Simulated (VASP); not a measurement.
# ZrNbTe3 (Fmm2) in VASP: single point with PBE

Aim: the single point of ZrNbTe3 with PBE.

Program: VASP 6.6.1. These are calculated values, not measurements. Logs are shortened: lines on timing, memory, paths and dates and some standing lists are left out, and cuts for length are marked.

### Step 1. The cell of the first run

The structure is orthorhombic, space group Fmm2 (No. 42). The conventional cell has a = 6.087 Å, b = 9.316 Å, c = 9.276 Å, α = 90.00°, β = 90.00°, γ = 90.00°. Zr (site symmetry mm2) has 3 Nb at 2.76 to 3.58 Å and 7 Te at 2.98 to 3.36 Å within 3.6 Å. Within 3.6 Å of Nb (site symmetry mm2) lie 3 Zr at 2.76 to 3.58 Å and 7 Te at 2.90 to 3.39 Å. Within 3.8 Å of Te (site symmetry 2) lie 2 Nb at 2.90 Å and 2 Zr at 2.98 Å and 6 Te at 3.04 to 3.63 Å. Te (site symmetry mm2) has 3 Nb at 3.15 to 3.39 Å and 3 Zr at 3.30 to 3.36 Å and 8 Te at 3.61 to 3.63 Å within 4.2 Å.

The cell was generated, and may not be a known phase.

### Step 2. Single point, PBE

File INCAR:

```
SYSTEM = ZrNbTe3
ALGO = Normal
EDIFF = 1E-6
ENCUT = 500
GGA = PE
GGA_COMPAT = .False.
ISIF = 2
ISMEAR = 0
LASPH = .True.
LCHARG = .True.
LELF = .True.
LREAL = .False.
LVHAR = .True.
LWAVE = .False.
NBANDS = 30
NELM = 120
PREC = Accurate
SIGMA = 0.2
```

File KPOINTS:

```
k-points
0
Gamma
  4 4 4
  0 0 0
```

File POSCAR:

```
ZrNbTe3
1.0
    0.0000000000      4.6579111867      4.6378389982
    3.0432733852      0.0000000000      4.6378389982
    3.0432733852      4.6579111867      0.0000000000
Zr Nb Te
1 1 3
Direct
    0.4735092459      0.4735092459      0.5264907541
    0.1760428982      0.1760428982      0.8239571018
    0.5882062447      0.5882062447      0.9117937553
    0.0882062447      0.0882062447      0.4117937553
    0.8359846965      0.8359846965      0.1640153035
```

Potentials or basis: VASP PAW PBE potentials, release 64 (Zr_sv, Nb_sv, Te).

Launch:

```
$ cat potpaw_PBE.64/Zr_sv/POTCAR potpaw_PBE.64/Nb_sv/POTCAR potpaw_PBE.64/Te/POTCAR > POTCAR
$ mpirun -np 1 vasp_std > vasp.out
```

OUTCAR:

```text
SYSTEM = ZrNbTe3
   EDIFF = 1E-6
   ENCUT = 500
   GGA = PE
   ISIF = 2
   ISMEAR = 0
   LASPH = .True.
   LREAL = .False.
   NELM = 120
   PREC = Accurate

 ion  position               nearest neighbor table
   1  0.474  0.474  0.526-   2 2.76   4 2.98   4 2.98   3 2.98   3 2.98   5 3.30   5 3.30   5 3.36

   2  0.176  0.176  0.824-   1 2.76   4 2.90   4 2.90   3 2.90   3 2.90   5 3.15
   3  0.588  0.588  0.912-   2 2.90   2 2.90   1 2.98   1 2.98   4 3.04   4 3.04   5 3.61   5 3.61
                             5 3.63   5 3.63
   4  0.088  0.088  0.412-   2 2.90   2 2.90   1 2.98   1 2.98   3 3.04   3 3.04   5 3.61   5 3.61
                             5 3.63   5 3.63
   5  0.836  0.836  0.164-   2 3.15   1 3.30   1 3.30   1 3.36   3 3.61   4 3.61   4 3.61   3 3.61
                             4 3.63   4 3.63   3 3.63   3 3.63

  LATTYP: Found a face centered orthorhombic cell.
 ALAT       =     6.0865467704
 B/A-ratio  =     1.5239639727
 C/A-ratio  =     1.5305595644

  Lattice vectors:

 A1 = (   0.0000000000,   4.6579111867,  -4.6378389982)
 A2 = (   3.0432733852,   4.6579111867,   0.0000000000)
 A3 = (   3.0432733852,   0.0000000000,  -4.6378389982)

Analysis of symmetry for initial positions (statically):
=====================================================================
 Subroutine PRICEL returns:
 Original cell was already a primitive cell.

 Routine SETGRP: Setting up the symmetry group for a
 face centered orthorhombic supercell.

 Subroutine GETGRP returns: Found  4 space group operations
 (whereof  4 operations were pure point group operations)
 out of a pool of  8 trial point group operations.

The static configuration has the point symmetry C_2v.

Analysis of symmetry for dynamics (positions and initial velocities):
=====================================================================
 Subroutine PRICEL returns:
 Original cell was already a primitive cell.

 Routine SETGRP: Setting up the symmetry group for a
 face centered orthorhombic supercell.

 Subroutine GETGRP returns: Found  4 space group operations
 (whereof  4 operations were pure point group operations)
 out of a pool of  8 trial point group operations.

The dynamic configuration has the point symmetry C_2v.

 Subroutine INISYM returns: Found  4 space group operations
 (whereof  4 operations are pure point group operations),
 and found     1 'primitive' translations

----------------------------------------------------------------------------------------

                                     Primitive cell

  volume of cell :     131.4855

  direct lattice vectors                    reciprocal lattice vectors
     0.000000000  4.657911187  4.637838998    -0.164296774  0.107344254  0.107808831
     3.043273385  0.000000000  4.637838998     0.164296774 -0.107344254  0.107808831
     3.043273385  4.657911187  0.000000000     0.164296774  0.107344254 -0.107808831

  length of vectors
     6.573103316  5.547167157  5.563959878     0.223917312  0.223917312  0.223917312

  position of ions in fractional coordinates (direct lattice)
     0.473509246  0.473509246  0.526490754
     0.176042898  0.176042898  0.823957102
     0.588206245  0.588206245  0.911793755
     0.088206245  0.088206245  0.411793755
     0.835984696  0.835984696  0.164015304

  ion indices of the primitive-cell ions
   primitive index   ion index
                 1           1
                 2           2
                 3           3
                 4           4
                 5           5

----------------------------------------------------------------------------------------

 KPOINTS: k-points

Automatic generation of k-mesh.
 Grid dimensions read from file:
 generate k-points for:    4    4    4

 Generating k-lattice:

  Cartesian coordinates                     Fractional coordinates (reciprocal lattice)
    -0.041074194  0.026836063  0.026952208     0.250000000  0.000000000  0.000000000
     0.041074194 -0.026836063  0.026952208     0.000000000  0.250000000  0.000000000
     0.041074194  0.026836063 -0.026952208     0.000000000  0.000000000  0.250000000

  Length of vectors
     0.055979328  0.055979328  0.055979328

  Shift w.r.t. Gamma in fractional coordinates (k-lattice)
     0.000000000  0.000000000  0.000000000

 Subroutine IBZKPT returns following result:
 ===========================================

 Found     18 irreducible k-points:

 Following reciprocal coordinates:
            Coordinates               Weight
  0.000000  0.000000  0.000000      1.000000
  0.250000 -0.000000 -0.000000      8.000000
  0.500000 -0.000000 -0.000000      4.000000
  0.250000  0.250000  0.000000      2.000000
  0.500000  0.250000 -0.000000      8.000000
 -0.250000  0.250000  0.000000      4.000000
[... 10 lines left out ...]
 -0.250000  0.250000  0.500000      2.000000
  0.000000  0.500000  0.500000      1.000000
   k-points           NKPTS =     18   k-points in BZ     NKDIM =     18   number of bands    NBANDS=     30
   number of dos      NEDOS =    301   number of ions     NIONS =      5
   total plane-waves  NPLWV =  80640
   dimension x,y,z NGX =    48 NGY =   40 NGZ =   42
   dimension x,y,z NGXF=    96 NGYF=   80 NGZF=   84
   ions per type =               1   1   3
   NGX,Y,Z   is equivalent  to a cutoff of  12.14, 11.99, 12.55 a.u.
   NGXF,Y,Z  is equivalent  to a cutoff of  24.28, 23.98, 25.10 a.u.
 SYSTEM =  ZrNbTe3
   PREC   = accura    normal or accurate (medium, high low for compatibility)
   ISTART =      0    job   : 0-new  1-cont  2-samecut
   ICHARG =      2    charge: 1-file 2-atom 10-const
   ISPIN  =      1    spin polarized calculation?
   LNONCOLLINEAR =      F non collinear calculations
   LSORBIT =      F    spin-orbit coupling
   LASPH  =      T    aspherical Exc in radial PAW
   ENCUT  =  500.0 eV  36.75 Ry    6.06 a.u.  11.98 10.11 10.14*2*pi/ulx,y,z
   NELM   =    120;   NELMIN=  2; NELMDL= -5     # of ELM steps
   EDIFF  = 0.1E-05   stopping-criterion for ELM
   LREAL  =      F    real-space projection
   EDIFFG = 0.1E-04   stopping-criterion for IOM
   NSW    =      0    number of steps for IOM
   IBRION =     -1    ionic relax: 0-MD 1-quasi-New 2-CG
   NFREE  =      0    steps in history (QN), initial steepest desc. (CG)
   ISIF   =      2    stress and relaxation
   ISYM   =      2    0-nonsym 1-usesym 2-fastsym
   POTIM  = 0.5000    time-step for ionic-motion
   TEBEG  =    0.0;   TEEND  =   0.0 temperature during run
   PSTRESS=    0.0 pullay stress
   NELECT =      43.0000    total number of electrons
   NUPDOWN=      -1.0000    fix difference up-down
   EMIN   =  10.00;   EMAX   =-10.00  energy-range for DOS
   EFERMI =   0.00;   METHOD = LEGACY
   ISMEAR =     0;   SIGMA  =   0.20  broadening in eV -4-tet -1-fermi 0-gaus
   EFERMI_NEDOS =   21; number of points for ismear=-14 and -15
   IALGO  =     38    algorithm
   IMIX   =      4    mixing-type and parameters
     AMIX     =   0.40;   BMIX     =  1.00
     AMIX_MAG =   1.60;   BMIX_MAG =  1.00
  volume/ion in A,a.u.               =      26.30       177.46
  Fermi-wavevector in a.u.,A,eV,Ry     =   1.127903  2.131427 17.308854  1.272165
  Thomas-Fermi vector in A             =   2.264591
   LORBIT       =      0    0 simple, 1 ext, 2 COOP (PROOUT), +10 PAW based schemes
   GGA     = PE    functional components
   LHFCALC =     F    Hartree Fock is set to
   AEXX    =    0.0000 exact exchange contribution
   IVDW    =     0    specifies the selected vdW correction
   LEPSILON=     F    determine dielectric tensor
   LRPA    =     F    only Hartree local field effects (RPA)
 non-spin polarized calculation
 Gauss-broadening in eV      SIGMA  =   0.20
  energy-cutoff  :      500.00
  volume of cell :      131.49
 maximum number of plane-waves:      3352
   NGX = 23   NGY = 21   NGZ = 21

 number of electron      42.9999999 magnetization

 Free energy of the ion-electron system (eV)
  ---------------------------------------------------
  ext. energy  EPLUGINS =         0.00000000
  ---------------------------------------------------
  free energy    TOTEN  =       -28.06665033 eV

  energy without entropy =      -27.93928041  energy(sigma->0) =      -28.00296537

 E-fermi :   8.2240     XC(G=0): -10.3106

 val. band max:        8.2119436107   @ k =  -0.2500   0.2500   0.5000
 cond. band min:       8.2465209811   @ k =   0.2500   0.2500   0.0000
 fundamental gap:      0.0345773703
 Fermi energy:         8.2239768152

 k-point     1 :       0.0000    0.0000    0.0000
  band No.  band energies     occupation
      1     -46.7275      2.00000
      2     -40.8279      2.00000
      3     -22.9255      2.00000
      4     -22.8501      2.00000
      5     -22.7391      2.00000
      6     -18.9557      2.00000
[... 22 lines left out ...]
     29      11.1538      0.00000
     30      11.5434      0.00000

 k-point     2 :       0.2500   -0.0000   -0.0000
  band No.  band energies     occupation
      1     -46.7275      2.00000
      2     -40.8280      2.00000
      3     -22.9261      2.00000
      4     -22.8505      2.00000
      5     -22.7382      2.00000
      6     -18.9562      2.00000
[... 22 lines left out ...]
     29      11.3596      0.00000
     30      11.7949      0.00000

 k-point     3 :       0.5000   -0.0000   -0.0000
  band No.  band energies     occupation
      1     -46.7275      2.00000
      2     -40.8281      2.00000
      3     -22.9266      2.00000
      4     -22.8508      2.00000
      5     -22.7372      2.00000
      6     -18.9567      2.00000
[... 22 lines left out ...]
     29      11.2990      0.00000
     30      11.8492      0.00000

 k-point     4 :       0.2500    0.2500    0.0000
  band No.  band energies     occupation
      1     -46.7275      2.00000
      2     -40.8281      2.00000
      3     -22.9264      2.00000
      4     -22.8500      2.00000
      5     -22.7369      2.00000
      6     -18.9542      2.00000
[... 418 lines left out ...]
     29      11.8807      0.00000
     30      12.2044      0.00000

 k-point    17 :      -0.2500    0.2500    0.5000
  band No.  band energies     occupation
      1     -46.7275      2.00000
      2     -40.8281      2.00000
      3     -22.9269      2.00000
      4     -22.8518      2.00000
      5     -22.7371      2.00000
      6     -18.9561      2.00000
[... 22 lines left out ...]
     29      11.1867      0.00000
     30      12.1758      0.00000

 k-point    18 :       0.0000    0.5000    0.5000
  band No.  band energies     occupation
      1     -46.7275      2.00000
      2     -40.8282      2.00000
      3     -22.9279      2.00000
      4     -22.8515      2.00000
      5     -22.7350      2.00000
      6     -18.9547      2.00000
[... 22 lines left out ...]
     29      12.0265      0.00000
     30      12.5856      0.00000

------------------------ aborting loop because EDIFF is reached ----------------------------------------

  FORCE on cell =-STRESS in cart. coord.  units (eV):
  Direction    XX          YY          ZZ          XY          YZ          ZX
  --------------------------------------------------------------------------------------
  -------------------------------------------------------------------------------------
  Total       -0.1825060     -0.0551664      0.1260544      0.0000000      0.0000000      0.0000000
  in kB       -2.2238722     -0.6722135      1.5359989      0.0000000      0.0000000      0.0000000
  external PRESSURE =      -0.4533623 kB  Pullay stress =       0.0000000 kB

 VOLUME and BASIS-vectors are now :
 -----------------------------------------------------------------------------
  energy-cutoff  :      500.00
  volume of cell :      131.49
      direct lattice vectors                 reciprocal lattice vectors
     0.000000000  4.657911187  4.637838998    -0.164296774  0.107344254  0.107808831
     3.043273385  0.000000000  4.637838998     0.164296774 -0.107344254  0.107808831
     3.043273385  4.657911187  0.000000000     0.164296774  0.107344254 -0.107808831

 POSITION                                       TOTAL-FORCE (eV/Angst)
 -----------------------------------------------------------------------------------
      3.04327      4.65791      4.39212         0.000000      0.000000      0.007090
      3.04327      4.65791      1.63292         0.000000      0.000000     -0.029536
      4.56491      6.98687      5.45601         0.000000     -0.000000      0.012064
      1.52164      2.32896      0.81817         0.000000      0.000000      0.012064
      3.04327      4.65791      7.75432         0.000000      0.000000     -0.001681
 -----------------------------------------------------------------------------------
    total drift:                                0.000006      0.000001     -0.000536

  FREE ENERGIE OF THE ION-ELECTRON SYSTEM (eV)
  ---------------------------------------------------
  free  energy   TOTEN  =       -28.0666503283 eV

  energy  without entropy=      -27.9392804123  energy(sigma->0) =      -28.00296537
```

Wall time 77 s (1 thread of Intel Xeon 8481C, shared host); peak memory 0.31 GiB.

Results:

```yaml
Free_energy: -28.0667 eV
Pressure: 0.0 GPa
Largest_force: 0.030 eV/Å
Band_gap_on_the_k_mesh: zero (an odd number of electrons rules out a gap without spin polarisation)
```

Forces in eV/Å, atoms in the order of the input:
```
Zr   0.000  0.000  0.007
Nb   0.000  0.000 -0.030
Te   0.000  0.000  0.012
Te   0.000  0.000  0.012
Te   0.000  0.000 -0.002
```

Stress tensor (GPa, compression positive):
```
-0.22  0.00  0.00
 0.00 -0.07  0.00
 0.00  0.00  0.15
```

Caveat: spin-orbit coupling is left out, which moves the levels of the heavy elements; an odd number of electrons without spin polarisation forces a metal; a magnetic or distorted state may lie lower.

The gap in the log of VASP goes by the Fermi energy; the results here count the filled bands.